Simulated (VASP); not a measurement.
# Mg (P6_3/mmc) in VASP: notebook, part 2 of 2

VASP 6.6.1. Earlier steps stand in the parts before.

## Step 3: Single point, HSE06

This run uses another cell than the first one, of 22.98 Å³/atom.

File POSCAR:

```
Mg
1.0
    3.1852406981      0.0000000000      0.0000000000
   -1.5926203490      2.7584993617      0.0000000000
    0.0000000000      0.0000000000      5.2309806094
Mg
2
Direct
    0.3333333333      0.6666666667      0.7500000000
    0.6666666667      0.3333333333      0.2500000000
```

File INCAR.step1:

```
SYSTEM = Mg
PREC = Accurate
ENCUT = 520
EDIFF = 1E-5
ISMEAR = 0
SIGMA = 0.05
LREAL = .False.
LASPH = .True.
NELM = 100
ALGO = Normal
ISIF = 2
LWAVE = .True.
NBANDS = 9
GGA = PE
```

File INCAR.step2:

```
SYSTEM = Mg
PREC = Accurate
ENCUT = 520
EDIFF = 1E-6
ISMEAR = 0
SIGMA = 0.05
LREAL = .False.
LASPH = .True.
NELM = 100
ALGO = Normal
ISIF = 2
LWAVE = .False.
LCHARG = .True.
GGA = PE
LHFCALC = .True.
HFSCREEN = 0.2079
PRECFOCK = Normal
LELF = .True.
LVHAR = .True.
NBANDS = 9
ISTART = 1
```

File KPOINTS:

```
regular mesh
0
Gamma
  8 8 4
  0 0 0
```

Potentials or basis: VASP PAW PBE potentials, release 64 (Mg).

Launch:

```
$ cat potpaw_PBE.64/Mg/POTCAR > POTCAR
$ cp INCAR.step1 INCAR
$ mpirun -np 1 vasp_std > vasp.out
$ cp INCAR.step2 INCAR
$ mpirun -np 1 vasp_std > vasp.out
```

OUTCAR:

```text
SYSTEM = Mg
   PREC = Accurate
   ENCUT = 520
   EDIFF = 1E-6
   ISMEAR = 0
   LREAL = .False.
   LASPH = .True.
   NELM = 100
   ISIF = 2
   GGA = PE
   LHFCALC = .True.
   HFSCREEN = 0.2079
   PRECFOCK = Normal
   ISTART = 1

 ion  position               nearest neighbor table
   1  0.333  0.667  0.750-   2 3.20   2 3.20   2 3.20   2 3.20   2 3.20   2 3.20
   2  0.667  0.333  0.250-   1 3.20   1 3.20   1 3.20   1 3.20   1 3.20   1 3.20

  LATTYP: Found a hexagonal cell.
 ALAT       =     3.1852406981
 C/A-ratio  =     1.6422559879

  Lattice vectors:

 A1 = (   3.1852406981,   0.0000000000,   0.0000000000)
 A2 = (  -1.5926203490,   2.7584993617,   0.0000000000)
 A3 = (   0.0000000000,   0.0000000000,   5.2309806094)

Analysis of symmetry for initial positions (statically):
=====================================================================
 Subroutine PRICEL returns:
 Original cell was already a primitive cell.

 Routine SETGRP: Setting up the symmetry group for a
 hexagonal supercell.

 Subroutine GETGRP returns: Found 24 space group operations
 (whereof 12 operations were pure point group operations)
 out of a pool of 24 trial point group operations.

The static configuration has the point symmetry D_3d.
 The point group associated with its full space group is D_6h.

Analysis of symmetry for dynamics (positions and initial velocities):
=====================================================================
 Subroutine PRICEL returns:
 Original cell was already a primitive cell.

 Routine SETGRP: Setting up the symmetry group for a
 hexagonal supercell.

 Subroutine GETGRP returns: Found 24 space group operations
 (whereof 12 operations were pure point group operations)
 out of a pool of 24 trial point group operations.

The dynamic configuration has the point symmetry D_3d.
 The point group associated with its full space group is D_6h.

[... 123 lines left out ...]
   GGA     = PE    functional components
   LHFCALC =     T    Hartree Fock is set to
   PRECFOCK=normal    Normal, Fast or Accurate (Low or Medium for compatibility)
   ENCUT4O =  -1.0   cutoff for four orbital integrals eV
   NKREDX  =     1    reduce k-point grid by
   NKREDY  =     1    reduce k-point grid by
   NKREDZ  =     1    reduce k-point grid by
   AEXX    =    0.2500 exact exchange contribution
   HFSCREEN=    0.2079 screening length (either q_TF or 0.3 A-1)
   HFSCREENC=   0.2079 screening length for correlation (either q_TF or 0.3 A-1)
   ENCUTFOCK=  -1.0 apply spherical cutoff to Coloumb kernel
   IVDW    =     0    specifies the selected vdW correction
   LEPSILON=     F    determine dielectric tensor
   LRPA    =     F    only Hartree local field effects (RPA)
 non-spin polarized calculation
 Gauss-broadening in eV      SIGMA  =   0.05
  energy-cutoff  :      520.00
  volume of cell :       45.96
 maximum number of plane-waves:      1252
 NGX is ok and might be reduce to    24

 number of electron       4.0000000 magnetization

 Free energy of the ion-electron system (eV)
  ---------------------------------------------------
  ext. energy  EPLUGINS =         0.00000000
  ---------------------------------------------------
  free energy    TOTEN  =        -3.08355680 eV

  energy without entropy =       -3.08314273  energy(sigma->0) =       -3.08334977

 E-fermi :   2.4700     XC(G=0):  -7.0833

 val. band max:        2.4357630804   @ k =   0.2500   0.0000   0.0000
 cond. band min:       2.9223621787   @ k =   0.2500   0.1250   0.0000
 fundamental gap:      0.4865990983
 Fermi energy:         2.4699666134

 k-point     1 :       0.0000    0.0000    0.0000
  band No.  band energies     occupation
      1      -5.3973      2.00000
      2       0.6067      2.00000
      3       1.1003      2.00000
      4      14.4703      0.00000
      5      14.4703      0.00000
      6      14.6456      0.00000
      7      14.6456      0.00000
      8      15.1750      0.00000
      9      17.0146      0.00000
[... 265 lines left out ...]
 k-point    24 :       0.3750    0.0000    0.5000
  band No.  band energies     occupation
      1      -0.6644      2.00000
      2      -0.6644      2.00000
      3       4.7578      0.00000
      4       4.7578      0.00000
      5      10.4778      0.00000
      6      10.4778      0.00000
      7      11.7419      0.00000
      8      11.7419      0.00000
      9      13.0783      0.00000

 [... further k-points ...]
[... 5 lines left out ...]
  --------------------------------------------------------------------------------------
  -------------------------------------------------------------------------------------
  Total       -0.0983177     -0.0983177     -0.1099020     -0.0000000     -0.0000000      0.0000000
  in kB       -3.4272377     -3.4272377     -3.8310493     -0.0000000     -0.0000000      0.0000000
  external PRESSURE =      -3.5618416 kB  Pullay stress =       0.0000000 kB

 VOLUME and BASIS-vectors are now :
 -----------------------------------------------------------------------------
  energy-cutoff  :      520.00
  volume of cell :       45.96
      direct lattice vectors                 reciprocal lattice vectors
     3.185240698  0.000000000  0.000000000     0.313948017  0.181257972  0.000000000
    -1.592620349  2.758499362  0.000000000     0.000000000  0.362515944  0.000000000
     0.000000000  0.000000000  5.230980609     0.000000000  0.000000000  0.191168745

 POSITION                                       TOTAL-FORCE (eV/Angst)
 -----------------------------------------------------------------------------------
     -0.00000      1.83900      3.92324        -0.000000      0.000000     -0.000000
      1.59262      0.91950      1.30775         0.000000     -0.000000      0.000000
 -----------------------------------------------------------------------------------
    total drift:                                0.000003     -0.000002      0.000000

  FREE ENERGIE OF THE ION-ELECTRON SYSTEM (eV)
  ---------------------------------------------------
  free  energy   TOTEN  =        -3.0835568040 eV

  energy  without entropy=       -3.0831427299  energy(sigma->0) =       -3.08334977
```

OUTCAR.step1:

```text
SYSTEM = Mg
   PREC = Accurate
   ENCUT = 520
   EDIFF = 1E-5
   ISMEAR = 0
   LREAL = .False.
   LASPH = .True.
[... 513 lines left out ...]
     -0.00000      1.83900      3.92324        -0.000000      0.000000      0.000000
      1.59262      0.91950      1.30775         0.000000      0.000000      0.000000
 -----------------------------------------------------------------------------------
    total drift:                                0.000000     -0.000000      0.000000

  FREE ENERGIE OF THE ION-ELECTRON SYSTEM (eV)
  ---------------------------------------------------
  free  energy   TOTEN  =        -3.0355931711 eV

  energy  without entropy=       -3.0351750613  energy(sigma->0) =       -3.03538412
```

OSZICAR.step1:

```text
N       E                     dE             d eps       ncg     rms          rms(c)
DAV:   1    -0.282189026098E+00   -0.28219E+00   -0.13176E+03   540   0.315E+02
DAV:   2    -0.301019749300E+01   -0.27280E+01   -0.24807E+01   757   0.275E+01
DAV:   3    -0.304865330945E+01   -0.38456E-01   -0.38423E-01   749   0.261E+00
DAV:   4    -0.304877245482E+01   -0.11915E-03   -0.11914E-03   673   0.142E-01
DAV:   5    -0.304877308387E+01   -0.62905E-06   -0.62919E-06   659   0.965E-03    0.969E-01
DAV:   6    -0.304294846442E+01    0.58246E-02   -0.60336E-04   625   0.193E-01    0.620E-01
DAV:   7    -0.303558233592E+01    0.73661E-02   -0.23069E-03   557   0.334E-01    0.340E-02
DAV:   8    -0.303559437260E+01   -0.12037E-04   -0.14612E-05   742   0.232E-02    0.785E-03
DAV:   9    -0.303559317106E+01    0.12015E-05   -0.12839E-06   322   0.552E-03
   1 F= -.30355932E+01 E0= -.30353841E+01  d E =-.418110E-03
```

It took 5.1 min on 1 thread of Intel Xeon Platinum 8559C (Emerald Rapids), shared host; peak memory 0.28 GiB.

What came out:

| Item | Value |
| --- | --- |
| Free energy | -3.0836 eV |
| Pressure | -0.4 GPa |
| Band gap on the k mesh | zero (bands 2 and 3 overlap by 2.65 eV) |

Levels at points of the mesh, in eV from the Fermi level:
```
           k point  band 1  band 2  band 3  band 4  band 5
(0.00, 0.00, 0.00)   -7.87   -1.86   -1.37   12.00   12.00
(0.50, 0.00, 0.00)   -2.28   -2.25    3.15    3.51    3.77
(0.00, 0.00, 0.50)   -6.29   -6.29    5.53    5.53   12.76
(0.50, 0.00, 0.50)   -1.15   -1.15   -0.24   -0.24    8.86
```

Caveat: the PAW data sets were made with another functional, which shifts forces and pressure a little.

The gap in the log of VASP goes by the Fermi energy; the results here count the filled bands.